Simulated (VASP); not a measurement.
# SrCl2 (Fm-3m) in VASP: a series of runs

SrCl2 is run at these levels: PBE, r2SCAN; tasks: single point.

All numbers are computed with VASP 6.6.1; they aren't measurements. Logs are shortened: lines on timing, memory, paths and dates and some standing lists are left out, and cuts for length are marked.

### Step 1. The cell of the first run

The structure is cubic, space group Fm-3m (No. 225). Conventional cell: a = 6.995 Å, b = 6.995 Å, c = 6.995 Å, α = 90.00°, β = 90.00°, γ = 90.00°. Within 4.0 Å of Sr (site symmetry m-3m) lie 8 Cl at 3.03 Å. Cl (site symmetry -43m) has 4 Sr at 3.03 Å and 6 Cl at 3.50 Å within 4.0 Å.

### Step 2. Single point, PBE

The input, INCAR:

```
PREC     = Accurate       # precision mode
ENCUT    = 520            # plane-wave cutoff, eV
EDIFF    = 1E-7           # SCF threshold, eV
ISMEAR   = -1             # smearing method
SIGMA    = 0.02           # smearing width, eV
LREAL    = False          # projectors in reciprocal space
LASPH    = True           # aspherical terms in the spheres
NELM     = 80             # most SCF steps
ALGO     = Normal         # electronic algorithm
ISIF     = 2              # what is computed and relaxed
LWAVE    = False          # write WAVECAR
LCHARG   = False          # write CHGCAR
GGA      = PE             # functional
NBANDS   = 19             # bands
```

The input, KPOINTS:

```
Automatic mesh
0
Gamma
  6 6 6
```

The input, POSCAR:

```
SrCl2
1.0
    0.0000000000      3.4976509413      3.4976509413
    3.4976509413      0.0000000000      3.4976509413
    3.4976509413      3.4976509413      0.0000000000
Sr Cl
1 2
Direct
    0.0000000000      0.0000000000      0.0000000000
    0.2500000000      0.2500000000      0.2500000000
    0.7500000000      0.7500000000      0.7500000000
```

Potentials or basis: VASP PAW PBE potentials, release 64 (Sr_sv, Cl).

Launch:

```sh
> cat potpaw_PBE.64/Sr_sv/POTCAR potpaw_PBE.64/Cl/POTCAR > POTCAR
> mpirun -np 1 vasp_std > vasp.out
```

OUTCAR:

```text
PREC = Accurate
   ENCUT = 520
   EDIFF = 1E-7
   ISMEAR = -1
   LREAL = False
   LASPH = True
   NELM = 80
   ISIF = 2
   GGA = PE

 ion  position               nearest neighbor table
   1  0.000  0.000  0.000-   3 3.03   3 3.03   3 3.03   2 3.03   3 3.03   2 3.03   2 3.03   2 3.03

   2  0.250  0.250  0.250-   1 3.03   1 3.03   1 3.03   1 3.03
   3  0.750  0.750  0.750-   1 3.03   1 3.03   1 3.03   1 3.03

  LATTYP: Found a face centered cubic cell.
 ALAT       =     6.9953018826

  Lattice vectors:

 A1 = (   0.0000000000,   3.4976509413,   3.4976509413)
 A2 = (   3.4976509413,   0.0000000000,   3.4976509413)
 A3 = (   3.4976509413,   3.4976509413,   0.0000000000)

Analysis of symmetry for initial positions (statically):
=====================================================================
 Subroutine PRICEL returns:
 Original cell was already a primitive cell.

 Routine SETGRP: Setting up the symmetry group for a
 face centered cubic supercell.

 Subroutine GETGRP returns: Found 48 space group operations
 (whereof 48 operations were pure point group operations)
 out of a pool of 48 trial point group operations.

The static configuration has the point symmetry O_h .

Analysis of symmetry for dynamics (positions and initial velocities):
=====================================================================
 Subroutine PRICEL returns:
 Original cell was already a primitive cell.

 Routine SETGRP: Setting up the symmetry group for a
 face centered cubic supercell.

 Subroutine GETGRP returns: Found 48 space group operations
 (whereof 48 operations were pure point group operations)
 out of a pool of 48 trial point group operations.

The dynamic configuration has the point symmetry O_h .

 Subroutine INISYM returns: Found 48 space group operations
 (whereof 48 operations are pure point group operations),
 and found     1 'primitive' translations

----------------------------------------------------------------------------------------

                                     Primitive cell

  volume of cell :      85.5775

  direct lattice vectors                    reciprocal lattice vectors
[... 72 lines left out ...]
   ISTART =      0    job   : 0-new  1-cont  2-samecut
   ICHARG =      2    charge: 1-file 2-atom 10-const
   ISPIN  =      1    spin polarized calculation?
   LNONCOLLINEAR =      F non collinear calculations
   LSORBIT =      F    spin-orbit coupling
   LASPH  =      T    aspherical Exc in radial PAW
   ENCUT  =  520.0 eV  38.22 Ry    6.18 a.u.   9.20  9.20  9.20*2*pi/ulx,y,z
   NELM   =     80;   NELMIN=  2; NELMDL= -5     # of ELM steps
   EDIFF  = 0.1E-06   stopping-criterion for ELM
   LREAL  =      F    real-space projection
   EDIFFG = 0.1E-05   stopping-criterion for IOM
   NSW    =      0    number of steps for IOM
   IBRION =     -1    ionic relax: 0-MD 1-quasi-New 2-CG
   NFREE  =      0    steps in history (QN), initial steepest desc. (CG)
   ISIF   =      2    stress and relaxation
   ISYM   =      2    0-nonsym 1-usesym 2-fastsym
   POTIM  = 0.5000    time-step for ionic-motion
   TEBEG  =    0.0;   TEEND  =   0.0 temperature during run
   PSTRESS=    0.0 pullay stress
   NELECT =      24.0000    total number of electrons
   NUPDOWN=      -1.0000    fix difference up-down
   EMIN   =  10.00;   EMAX   =-10.00  energy-range for DOS
   EFERMI =   0.00;   METHOD = LEGACY
   ISMEAR =    -1;   SIGMA  =   0.02  broadening in eV -4-tet -1-fermi 0-gaus
   EFERMI_NEDOS =   21; number of points for ismear=-14 and -15
   IALGO  =     38    algorithm
   IMIX   =      4    mixing-type and parameters
     AMIX     =   0.40;   BMIX     =  1.00
     AMIX_MAG =   1.60;   BMIX_MAG =  1.00
  volume/ion in A,a.u.               =      28.53       192.50
  Fermi-wavevector in a.u.,A,eV,Ry     =   1.071582  2.024997 15.623409  1.148288
  Thomas-Fermi vector in A             =   2.207327
   LORBIT       =      0    0 simple, 1 ext, 2 COOP (PROOUT), +10 PAW based schemes
   GGA     = PE    functional components
   LHFCALC =     F    Hartree Fock is set to
   AEXX    =    0.0000 exact exchange contribution
   IVDW    =     0    specifies the selected vdW correction
   LEPSILON=     F    determine dielectric tensor
   LRPA    =     F    only Hartree local field effects (RPA)
 non-spin polarized calculation
  energy-cutoff  :      520.00
  volume of cell :       85.58
 maximum number of plane-waves:      2332
 NGX is ok and might be reduce to    40

 number of electron      24.0000002 magnetization

 Free energy of the ion-electron system (eV)
  ---------------------------------------------------
  ext. energy  EPLUGINS =         0.00000000
  ---------------------------------------------------
  free energy    TOTEN  =       -12.78647772 eV

  energy without entropy =      -12.78647772  energy(sigma->0) =      -12.78647772

 E-fermi :   0.5637     XC(G=0):  -8.2486

 val. band max:        0.1004660027   @ k =   0.5000   0.5000   0.0000
 cond. band min:       5.4076977956   @ k =   0.0000   0.0000   0.0000
 fundamental gap:      5.3072317930
 Fermi energy:         0.5637326971

 k-point     1 :       0.0000    0.0000    0.0000
  band No.  band energies     occupation
      1     -32.8129      2.00000
      2     -14.8011      2.00000
      3     -14.8011      2.00000
      4     -14.8011      2.00000
      5     -13.1802      2.00000
      6     -12.3464      2.00000
[... 329 lines left out ...]
      6     -12.4913      2.00000
[... 11 lines left out ...]
     18       9.5983      0.00000
     19      10.0606      0.00000

------------------------ aborting loop because EDIFF is reached ----------------------------------------

  FORCE on cell =-STRESS in cart. coord.  units (eV):
  Direction    XX          YY          ZZ          XY          YZ          ZX
  --------------------------------------------------------------------------------------
  -------------------------------------------------------------------------------------
  Total        0.4130939      0.4130939      0.4130939      0.0000000     -0.0000000     -0.0000000
  in kB        7.7339245      7.7339245      7.7339245      0.0000000     -0.0000000     -0.0000000
  external PRESSURE =       7.7339245 kB  Pullay stress =       0.0000000 kB

 VOLUME and BASIS-vectors are now :
 -----------------------------------------------------------------------------
  energy-cutoff  :      520.00
  volume of cell :       85.58
      direct lattice vectors                 reciprocal lattice vectors
     0.000000000  3.497650941  3.497650941    -0.142953087  0.142953087  0.142953087
     3.497650941  0.000000000  3.497650941     0.142953087 -0.142953087  0.142953087
     3.497650941  3.497650941  0.000000000     0.142953087  0.142953087 -0.142953087

 POSITION                                       TOTAL-FORCE (eV/Angst)
 -----------------------------------------------------------------------------------
      0.00000      0.00000      0.00000         0.000000     -0.000000     -0.000000
      1.74883      1.74883      1.74883        -0.000000     -0.000000     -0.000000
      5.24648      5.24648      5.24648         0.000000      0.000000      0.000000
 -----------------------------------------------------------------------------------
    total drift:                               -0.000000     -0.000000      0.000000

  FREE ENERGIE OF THE ION-ELECTRON SYSTEM (eV)
  ---------------------------------------------------
  free  energy   TOTEN  =       -12.7864777175 eV

  energy  without entropy=      -12.7864777175  energy(sigma->0) =      -12.78647772
```

stdout:

```text
POSCAR found type information on POSCAR SrCl
 POSCAR found :  2 types and       3 ions
 scaLAPACK will be used
 LDA part: xc-table for (Slater+PW92), standard interpolation
 POSCAR, INCAR and KPOINTS ok, starting setup
 FFT: planning ... GRIDC
 FFT: planning ... GRID_SOFT
 FFT: planning ... GRID
 WAVECAR not read
 entering main loop
```

It took 31 s on 1 thread of AMD EPYC 7R13, shared host; peak memory 0.24 GiB.

What came out:

```yaml
Free_energy: -12.7865 eV
Pressure: 0.8 GPa
Band_gap_on_the_k_mesh: 5.31 eV (least direct gap 5.51 eV)
```

A k mesh can miss the band edges.

[end of part 1 of 2]
